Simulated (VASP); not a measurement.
Al2Cu: single point with LDA

Al2Cu:

```xyz
3
Lattice="4.0424 0.0000 0.0000 0.0000 4.0424 0.0000 0.0000 0.0000 2.8216" Properties=species:S:1:pos:R:3 pbc="T T T"
Al    2.0212    0.0000    1.4108
Al    0.0000    2.0212    1.4108
Cu    0.0000    0.0000    0.0000
```

```json
{
  "Program": "VASP 6.6.1",
  "Task": "single point",
  "Functional": "LDA",
  "Potentials or basis": "VASP PAW LDA potentials, release 64 (Al, Cu)",
  "Cutoff": "520 eV",
  "k mesh": "10 × 10 × 14",
  "Occupations": "gaussian, width 0.1 eV",
  "Spin": "no spin polarisation",
  "Dipole correction": "no",
  "Further INCAR settings": "ALGO = Normal; EDIFF = 1e-06; NBANDS = 16"
}
```

* Pressure: 0.2 GPa
* Band gap on the k mesh: zero (an odd number of electrons rules out a gap without spin polarisation)

Levels at points of the mesh, in eV from the Fermi level:
| k point | band 7 | band 8 | band 9 | band 10 | band 11 | band 12 |
| --- | --- | --- | --- | --- | --- | --- |
| (0.00, 0.00, 0.00) | -2.50 | -2.50 | -0.02 | 0.86 | 6.29 | 6.29 |
| (0.50, 0.00, 0.00) | -4.28 | -1.16 | 1.59 | 1.74 | 2.00 | 7.79 |
| (0.50, 0.50, 0.00) | -4.31 | -4.31 | -2.53 | 8.68 | 8.68 | 9.70 |
| (0.00, 0.00, 0.50) | -3.11 | 2.60 | 2.70 | 2.70 | 2.75 | 2.75 |
| (0.50, 0.00, 0.50) | -3.17 | -2.53 | -1.68 | 3.79 | 4.03 | 4.59 |
| (0.50, 0.50, 0.50) | -2.35 | -2.35 | -0.87 | -0.86 | 0.09 | 0.09 |

It took 47 s on 1 thread of Intel(R) Xeon(R) 6975P-C (Granite Rapids), on a shared host, peak memory 0.23 GiB.
